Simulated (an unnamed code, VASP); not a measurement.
# CdO, level by level in two programs

```xyz
2
Lattice="0.0000 2.3177 2.3177 2.3177 0.0000 2.3177 2.3177 2.3177 0.0000" Properties=species:S:1:pos:R:3 pbc="T T T"
Cd    0.0000    0.0000    0.0000
O     2.3177    2.3177    2.3177
```

Single points on this cell with VASP 6.6.1 and the unnamed code. Each row is one pair of runs. Alike in all rows: spin: off; k mesh: 10 × 10 × 10; smearing: fermi-dirac, width 0.05 eV; the unnamed code's potentials, cutoff: unnamed-code PAW, 420 eV.

| level | VASP's potentials, cutoff | gap on the k mesh at the Fermi level (eV), VASP | gap on the k mesh at the Fermi level (eV), the unnamed code | pressure (GPa), VASP | pressure (GPa), the unnamed code |
| --- | --- | --- | --- | --- | --- |
| b88 exchange, pbe correlation | VASP PAW PBE potentials, release 64 (Cd, O), 600 eV | none | none | 14.1 | 12.5 |
| BLYP+D3(BJ) | VASP PAW PBE potentials, release 64 (Cd_sv_GW, O), 700 eV | none | ? | 10.7 | ? |
| RPBE+D3(BJ) | VASP PAW PBE potentials, release 64 (Cd_sv_GW, O), 700 eV | none | none | -5.5 | -5.3 |
| revPBE | VASP PAW PBE potentials, release 64 (Cd_sv_GW, O), 700 eV | none | none | 16.3 | 16.5 |

Problem. Fill in what the unnamed code gave in row 2.

Solution. gap on the k mesh at the Fermi level (eV): none; pressure (GPa): 10.8.

VASP's potentials hold 18 valence electrons a cell and the unnamed code's 26 in some rows, so a difference there can come from the potentials and not from the codes.

A gap of «none» marks a metal or a gap that the smearing closes.

Wall times: BLYP+D3(BJ) single point in the unnamed code, 0.87 s on 2 threads. Between them, the runs used 1 to 2 threads of various AMD EPYC, Arm Neoverse and Intel Xeon processors. Each time covers all that its run computed. The hosts were shared, so the times are rough. The unnamed code was a development build.
